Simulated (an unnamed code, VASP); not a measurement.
One calculation of Ga2Sb2CO, two programs

Contents of INCAR:

```
SYSTEM = Ga2Sb2CO
  ALGO = Normal
  DIPOL = 0.5 0.5 0.348
  EDIFF = 1E-6
  ENCUT = 520
  GGA = PE
  GGA_COMPAT = .FALSE.
  IDIPOL = 3
  ISIF = 2
  ISMEAR = 0
  IVDW = 12
  LASPH = .TRUE.
  LCHARG = .FALSE.
  LDIPOL = .TRUE.
  LREAL = .FALSE.
  LWAVE = .FALSE.
  NBANDS = 42
  NELM = 120
  NELMDL = -8
  PREC = Accurate
  SIGMA = 0.1
```

KPOINTS

```
k-points
0
G
  6 6 1
  0 0 0
```

Contents of POSCAR:

```
Ga2Sb2CO
1.0
    4.3343814647      0.0000000000      0.0000000000
   -2.1671907324      3.7536844581      0.0000000000
    0.0000000000      0.0000000000     23.6197422994
Sb Ga O C
2 2 1 1
Direct
    0.0000000000      0.0000000000      0.1693498578
    0.3333333333      0.6666666667      0.3259656336
    0.3333333333      0.6666666667      0.2068080104
    0.6666666667      0.3333333333      0.3585874135
    1.5555555556      0.7777777778      0.4898335533
    1.5555555556      0.7777777778      0.5385216375
```

Input for the unnamed code:

```yaml
crystal:
  lattice:
    - [4.3343814647, 0.0, 0.0]
    - [-2.1671907324, 3.7536844581, 0.0]
    - [0.0, 0.0, 23.6197422994]
  atoms:
    - { symbol: Sb, position: [0.0, 0.0, 0.1693498578] }
    - { symbol: Ga, position: [0.3333333333, 0.6666666667, 0.2068080104] }
    - { symbol: Sb, position: [0.3333333333, 0.6666666667, 0.3259656336] }
    - { symbol: Ga, position: [0.6666666667, 0.3333333333, 0.3585874135] }
    - { symbol: O, position: [1.5555555556, 0.7777777778, 0.4898335533] }
    - { symbol: C, position: [1.5555555556, 0.7777777778, 0.5385216375] }
basis:
  ecutwfc: 420
kpoints:
  mp_grid: { grid: [6, 6, 1] }
hamiltonian:
  xc: pbe
  pseudopotentials: { kind: paw, paw: { folder: soft_1 } }
  dispersion: d3bj
scf:
  occupations: { method: gaussian, width: 0.1 }
output:
  forces: true
  eigenvalues: true
efield:
  axis: 3
  dipole_correction: true
  ramp_width: 0.04
```

Alike in both runs: task single point; functional PBE; dispersion D3(BJ); k mesh 6 × 6 × 1; occupations gaussian, width 0.1 eV; no spin polarisation.

```csv
,VASP,unnamed code
version,VASP 6.6.1,unnamed code
potentials or method,"VASP PAW PBE potentials, release 64 (Sb_d_GW, Ga_d, O, C)","scalar-relativistic, plane waves, PAW"
plane-wave cutoff (eV),520,420
valence electrons in the cell,66,66
```

```tsv
	VASP	unnamed code	unnamed code less VASP
gap on the k mesh at the Fermi level (eV)	0.02	0.02	+0.001
least direct gap on the mesh (eV)	0.17	0.17	+0.004
rms of the force components (eV/Å)	0.230	0.499	+0.2690
```

One of these differences is far larger than is usual between the two programs; its cause wasn't traced.

Neither program's run includes spin-orbit coupling. Noted on VASP's run: the standard files for N, O and F lose accuracy on very short bonds.

How long it took:

- unnamed code: 24 s of wall time on 1 thread of an Arm Neoverse V1, started by `dft run input.yaml --threads 1 --pin off --max-ram 3072MiB --backend cpu --events-out ev --progress --plain --runs-dir out`.

Each run was timed once on a host shared with other jobs, which can slow it. A run may also have computed things that aren't shown. The unnamed code was a development build.
